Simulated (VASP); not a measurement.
# KAcS2 (R-3m) in VASP: a series of runs

KAcS2 is run at these levels: PBEsol; tasks: relaxation of shape and atoms at fixed volume, single point.

Program: VASP 6.6.1. These are calculated values, not measurements. Logs are shortened: lines on timing, memory, paths and dates and some standing lists are left out, and cuts for length are marked.

### Step 1. The cell of the first run

The structure is trigonal, space group R-3m (No. 166). Conventional cell: a = 4.518 Å, b = 4.518 Å, c = 24.604 Å, α = 90.00°, β = 90.00°, γ = 120.00°. K (site symmetry -3m) has 6 S at 3.59 Å and 6 K at 4.52 Å and 6 Ac at 4.86 Å within 4.9 Å. Ac (site symmetry -3m) has 6 S at 3.08 Å within 4.1 Å. S (site symmetry 3m) has 3 Ac at 3.08 Å and 3 K at 3.59 Å and 3 S at 4.19 Å within 4.2 Å.

### Step 2. Relaxation of shape and atoms at fixed volume, PBEsol

File INCAR:

```
SYSTEM = KAcS2
PREC = Accurate
ENCUT = 600
EDIFF = 1E-6
ISMEAR = 0
SIGMA = 0.05
LREAL = .FALSE.
LASPH = .TRUE.
NELM = 100
ALGO = Normal
ISIF = 4
LWAVE = .FALSE.
LCHARG = .FALSE.
GGA = PS
IBRION = 2
NSW = 60
EDIFFG = -0.04
```

File KPOINTS:

```
regular mesh
0
G
  6 6 6
  0 0 0
```

File POSCAR:

```
KAcS2
1.0
    2.2590445702      1.3042599907      8.2011938362
   -2.2590445702      1.3042599907      8.2011938362
    0.0000000000     -2.6085199814      8.2011938362
K Ac S
1 1 2
Direct
    0.5000000000      0.5000000000      0.5000000000
    0.0000000000      0.0000000000      0.0000000000
    0.2667000000      0.2667000000      0.2667000000
    0.7333000000      0.7333000000      0.7333000000
```

Potentials or basis: VASP PAW PBE potentials, release 64 (K_sv, Ac, S).

Launch:

```console
$ cat potpaw_PBE.64/K_sv/POTCAR potpaw_PBE.64/Ac/POTCAR potpaw_PBE.64/S/POTCAR > POTCAR
$ mpirun -np 1 vasp_std > vasp.out
```

OUTCAR:

```text
SYSTEM = KAcS2
   PREC = Accurate
   ENCUT = 600
   EDIFF = 1E-6
   ISMEAR = 0
   LREAL = .FALSE.
   LASPH = .TRUE.
   NELM = 100
   ISIF = 4
   GGA = PS
   IBRION = 2
   NSW = 60
   EDIFFG = -0.04

 ion  position               nearest neighbor table
   1  0.500  0.500  0.500-
   2  0.000  0.000  0.000-   4 3.08   3 3.08   4 3.08   4 3.08   3 3.08   3 3.08
   3  0.267  0.267  0.267-   2 3.08   2 3.08   2 3.08
   4  0.733  0.733  0.733-   2 3.08   2 3.08   2 3.08

  LATTYP: Found a trigonal (rhomboedric) cell.
 ALAT       =     8.6060418795
 COS(alpha) =     0.8621925539

  Lattice vectors:

 A1 = (   2.2590445702,   1.3042599907,   8.2011938362)
 A2 = (  -2.2590445702,   1.3042599907,   8.2011938362)
 A3 = (   0.0000000000,  -2.6085199814,   8.2011938362)

Analysis of symmetry for initial positions (statically):
=====================================================================
 Subroutine PRICEL returns:
 Original cell was already a primitive cell.

 Routine SETGRP: Setting up the symmetry group for a
 trigonal (rhombohedral) supercell.

 Subroutine GETGRP returns: Found 12 space group operations
 (whereof 12 operations were pure point group operations)
 out of a pool of 12 trial point group operations.

The static configuration has the point symmetry D_3d.

Analysis of symmetry for dynamics (positions and initial velocities):
=====================================================================
 Subroutine PRICEL returns:
 Original cell was already a primitive cell.

 Routine SETGRP: Setting up the symmetry group for a
 trigonal (rhombohedral) supercell.

 Subroutine GETGRP returns: Found 12 space group operations
 (whereof 12 operations were pure point group operations)
 out of a pool of 12 trial point group operations.

The dynamic configuration has the point symmetry D_3d.

 Subroutine INISYM returns: Found 12 space group operations
 (whereof 12 operations are pure point group operations),
 and found     1 'primitive' translations

----------------------------------------------------------------------------------------

                                     Primitive cell

  volume of cell :     144.9831

  direct lattice vectors                    reciprocal lattice vectors
     2.259044570  1.304259991  8.201193836     0.221332508  0.127786383  0.040644489
    -2.259044570  1.304259991  8.201193836    -0.221332508  0.127786383  0.040644489
     0.000000000 -2.608519981  8.201193836     0.000000000 -0.255572766  0.040644489

  length of vectors
     8.606041880  8.606041880  8.606041880     0.258784492  0.258784492  0.258784492

  position of ions in fractional coordinates (direct lattice)
     0.500000000  0.500000000  0.500000000
     0.000000000  0.000000000  0.000000000
     0.266700000  0.266700000  0.266700000
     0.733300000  0.733300000  0.733300000

  ion indices of the primitive-cell ions
   primitive index   ion index
                 1           1
                 2           2
                 3           3
                 4           4

----------------------------------------------------------------------------------------

 KPOINTS: regular mesh

Automatic generation of k-mesh.
 Grid dimensions read from file:
 generate k-points for:    6    6    6

 Generating k-lattice:

  Cartesian coordinates                     Fractional coordinates (reciprocal lattice)
     0.036888751  0.021297730  0.006774082     0.166666667  0.000000000  0.000000000
    -0.036888751  0.021297730  0.006774082     0.000000000  0.166666667  0.000000000
     0.000000000 -0.042595461  0.006774082     0.000000000  0.000000000  0.166666667

  Length of vectors
     0.043130749  0.043130749  0.043130749

  Shift w.r.t. Gamma in fractional coordinates (k-lattice)
     0.000000000  0.000000000  0.000000000

 Subroutine IBZKPT returns following result:
 ===========================================

 Found     32 irreducible k-points:

 Following reciprocal coordinates:
            Coordinates               Weight
  0.000000  0.000000  0.000000      1.000000
  0.166667  0.000000  0.000000      6.000000
  0.333333  0.000000 -0.000000      6.000000
  0.500000  0.000000  0.000000      3.000000
  0.166667  0.166667  0.000000      6.000000
  0.333333  0.166667  0.000000     12.000000
[... 16 lines left out ...]
  0.500000  0.500000  0.166667      6.000000
 -0.333333  0.500000  0.166667     12.000000
 [... further k-points ...]
   k-points           NKPTS =     32   k-points in BZ     NKDIM =     32   number of bands    NBANDS=     20
   number of dos      NEDOS =    301   number of ions     NIONS =      4
   total plane-waves  NPLWV = 343000
   dimension x,y,z NGX =    70 NGY =   70 NGZ =   70
   dimension x,y,z NGXF=   140 NGYF=  140 NGZF=  140
   ions per type =               1   1   2
   NGX,Y,Z   is equivalent  to a cutoff of  13.52, 13.52, 13.52 a.u.
   NGXF,Y,Z  is equivalent  to a cutoff of  27.04, 27.04, 27.04 a.u.
 SYSTEM =  KAcS2
   PREC   = accura    normal or accurate (medium, high low for compatibility)
   ISTART =      0    job   : 0-new  1-cont  2-samecut
   ICHARG =      2    charge: 1-file 2-atom 10-const
   ISPIN  =      1    spin polarized calculation?
   LNONCOLLINEAR =      F non collinear calculations
   LSORBIT =      F    spin-orbit coupling
   LASPH  =      T    aspherical Exc in radial PAW
   ENCUT  =  600.0 eV  44.10 Ry    6.64 a.u.  17.19 17.19 17.19*2*pi/ulx,y,z
   NELM   =    100;   NELMIN=  2; NELMDL= -5     # of ELM steps
   EDIFF  = 0.1E-05   stopping-criterion for ELM
   LREAL  =      F    real-space projection
   EDIFFG = -.4E-01   stopping-criterion for IOM
   NSW    =     60    number of steps for IOM
   IBRION =      2    ionic relax: 0-MD 1-quasi-New 2-CG
   NFREE  =      1    steps in history (QN), initial steepest desc. (CG)
   ISIF   =      4    stress and relaxation
   ISYM   =      2    0-nonsym 1-usesym 2-fastsym
   POTIM  = 0.5000    time-step for ionic-motion
   TEBEG  =    0.0;   TEEND  =   0.0 temperature during run
   PSTRESS=    0.0 pullay stress
   NELECT =      32.0000    total number of electrons
   NUPDOWN=      -1.0000    fix difference up-down
   EMIN   =  10.00;   EMAX   =-10.00  energy-range for DOS
[... 5 lines left out ...]
     AMIX     =   0.40;   BMIX     =  1.00
     AMIX_MAG =   1.60;   BMIX_MAG =  1.00
  volume/ion in A,a.u.               =      36.25       244.60
  Fermi-wavevector in a.u.,A,eV,Ry     =   0.989356  1.869611 13.317714  0.978824
  Thomas-Fermi vector in A             =   2.120948
   LORBIT       =      0    0 simple, 1 ext, 2 COOP (PROOUT), +10 PAW based schemes
   GGA     = PS    functional components
   LHFCALC =     F    Hartree Fock is set to
   AEXX    =    0.0000 exact exchange contribution
   IVDW    =     0    specifies the selected vdW correction
   LEPSILON=     F    determine dielectric tensor
   LRPA    =     F    only Hartree local field effects (RPA)
 conjugate gradient relaxation of ions
 non-spin polarized calculation
 Gauss-broadening in eV      SIGMA  =   0.05
  energy-cutoff  :      600.00
  volume of cell :      144.98
 maximum number of plane-waves:      4874
 NGX is ok and might be reduce to    70
   NGX = 35   NGY = 35   NGZ = 35

--------------------------------------- Ionic step        1  -------------------------------------------

 number of electron      32.0000000 magnetization

 Free energy of the ion-electron system (eV)
  ---------------------------------------------------
  ext. energy  EPLUGINS =         0.00000000
  ---------------------------------------------------
  free energy    TOTEN  =       -21.55702674 eV

  energy without entropy =      -21.55702674  energy(sigma->0) =      -21.55702674

------------------------ aborting loop because EDIFF is reached ----------------------------------------

  FORCE on cell =-STRESS in cart. coord.  units (eV):
  Direction    XX          YY          ZZ          XY          YZ          ZX
  --------------------------------------------------------------------------------------
  -------------------------------------------------------------------------------------
  Total       -3.6503782     -3.6503782     -5.0120704      0.0000000     -0.0000000      0.0000000
  in kB      -40.3395593    -40.3395593    -55.3873324      0.0000000     -0.0000000      0.0000000
  external PRESSURE =     -45.3554836 kB  Pullay stress =       0.0000000 kB
[... 175 lines left out ...]
  energy  without entropy=      -21.5858462930  energy(sigma->0) =      -21.58584629

--------------------------------------- Ionic step        6  -------------------------------------------

 number of electron      32.0000001 magnetization

 Free energy of the ion-electron system (eV)
  ---------------------------------------------------
  ext. energy  EPLUGINS =         0.00000000
  ---------------------------------------------------
  free energy    TOTEN  =       -21.58693393 eV

  energy without entropy =      -21.58693393  energy(sigma->0) =      -21.58693393

 E-fermi :   1.2940     XC(G=0):  -8.0118

 val. band max:        1.0569465146   @ k =   0.0000   0.0000   0.0000
 cond. band min:       3.8002679206   @ k =   0.0000   0.0000   0.0000
 fundamental gap:      2.7433214060
 Fermi energy:         1.2940251635

 k-point     1 :       0.0000    0.0000    0.0000
  band No.  band energies     occupation
      1     -32.4227      2.00000
      2     -28.2479      2.00000
      3     -12.5344      2.00000
      4     -12.0271      2.00000
      5     -12.0271      2.00000
      6     -11.7802      2.00000
[... 12 lines left out ...]
     19       5.1485      0.00000
[... 513 lines left out ...]
      4     -12.2862      2.00000
      5     -12.2138      2.00000
      6     -11.8404      2.00000
[... 12 lines left out ...]
     19       6.0205      0.00000
     20       6.4814      0.00000

 [... further k-points ...]
[... 5 lines left out ...]
  --------------------------------------------------------------------------------------
  -------------------------------------------------------------------------------------
  Total       -3.7937568     -3.7937568     -3.7937710      0.0000000     -0.0000000      0.0000000
  in kB      -41.9240051    -41.9240051    -41.9241622      0.0000000     -0.0000000      0.0000000
  external PRESSURE =     -41.9240575 kB  Pullay stress =       0.0000000 kB
[... 19 lines left out ...]
  FREE ENERGIE OF THE ION-ELECTRON SYSTEM (eV)
  ---------------------------------------------------
  free  energy   TOTEN  =       -21.5869339344 eV

  energy  without entropy=      -21.5869339344  energy(sigma->0) =      -21.58693393

 reached required accuracy - stopping structural energy minimisation
```

It took 29 min on 1 thread of Intel Xeon Platinum 8259CL at 2.50GHz (Skylake/Cascade Lake), shared host; peak memory 0.87 GiB.

Results:

```
Free energy               : -21.5869 eV
Energy gained by relaxing : 7.5 meV/atom
Ionic steps               : 6
Pressure after relaxing   : -4.2 GPa
Band gap on the k mesh    : 2.74 eV
```

The path:
```csv
step,energy change (eV),largest force (eV/Å),pressure (GPa),volume (Å³)
1,0.0000,0.2765,-4.54,144.98
2,-0.0177,0.1989,-4.50,144.98
3,-0.0274,0.0989,-4.46,144.98
4,-0.0275,0.0929,-4.45,144.98
5,-0.0288,0.0625,-4.37,144.98
6,-0.0299,0.0006,-4.19,144.98
```

Final structure:
```yaml
crystal:
  lattice:
    - [2.28511, 1.31931, 8.01515]
    - [-2.28511, 1.31931, 8.01515]
    - [0.00000, -2.63862, 8.01515]
  atoms:
    - { symbol: K, position: [0.50000, 0.50000, 0.50000] }
    - { symbol: Ac, position: [0.00000, 0.00000, 0.00000] }
    - { symbol: S, position: [0.26893, 0.26893, 0.26893] }
    - { symbol: S, position: [0.73107, 0.73107, 0.73107] }
```

Caveat: the PAW data sets were made with another functional, which shifts forces and pressure a little; spin-orbit coupling is left out, which moves the levels of the heavy elements. A k mesh can miss the band edges.

[end of part 1 of 2]
